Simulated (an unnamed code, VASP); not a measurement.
# One calculation of Zr, two programs

```
CELL_PARAMETERS angstrom
6.37101 0.00000 0.00000
-3.18550 5.51746 0.00000
0.00000 0.00000 27.86713
ATOMIC_POSITIONS crystal
Zr 0.33333 0.16667 0.28708
Zr 0.33333 0.66667 0.28708
Zr 0.83333 0.16667 0.28708
Zr 0.83333 0.66667 0.28708
Zr 0.16667 0.33333 0.37876
Zr 0.16667 0.83333 0.37876
Zr 0.66667 0.33333 0.37876
Zr 0.66667 0.83333 0.37876
Zr 0.33338 0.16655 0.47330
Zr 0.33346 0.66680 0.47331
Zr 0.83320 0.16664 0.47332
Zr 0.83334 0.66666 0.47331
Zr 0.16671 0.33333 0.56081
Zr 0.16653 0.83317 0.56092
Zr 0.66660 0.33345 0.56093
Zr 0.66689 0.83334 0.56094
```

Alike in both runs: task single point; functional PBE; dispersion D3(BJ); k mesh 4 × 4 × 1; occupations gaussian, width 0.1 eV; no spin polarisation.

```csv
,VASP,unnamed code
version,VASP 6.6.1,unnamed code
potentials or method,"VASP PAW PBE potentials, release 64 (Zr_sv)","scalar-relativistic, plane waves, PAW"
plane-wave cutoff (eV),520,420
valence electrons in the cell,192,192
```

|  | VASP | unnamed code | unnamed code less VASP |
| --- | --- | --- | --- |
| gap on the k mesh at the Fermi level (eV) | none | none | - |
| rms of the force components (eV/Å) | 0.180 | 0.180 | -0.0004 |

Atom by atom the forces differ by 0.001 eV/Å (rms over components). A gap of «none» marks a metal or a gap that the smearing closes.

Cost of the runs:

|  | VASP | unnamed code |
| --- | --- | --- |
| wall time | not given | 34 s |
| run on | 1 core | 4 threads |
| processor | AMD EPYC 9R45 (Zen 5) | AMD EPYC 7R43 (Zen 3) |
| launch command | `mpirun -np 1 vasp_std > vasp.out` | `dft run input.yaml --threads 4 --pin off --max-ram 10240MiB --backend cpu --events-out ev --progress --plain --runs-dir out` |

Each run was timed once on a host shared with other jobs, which can slow it. A run may also have computed things that aren't shown. The unnamed code was a development build.
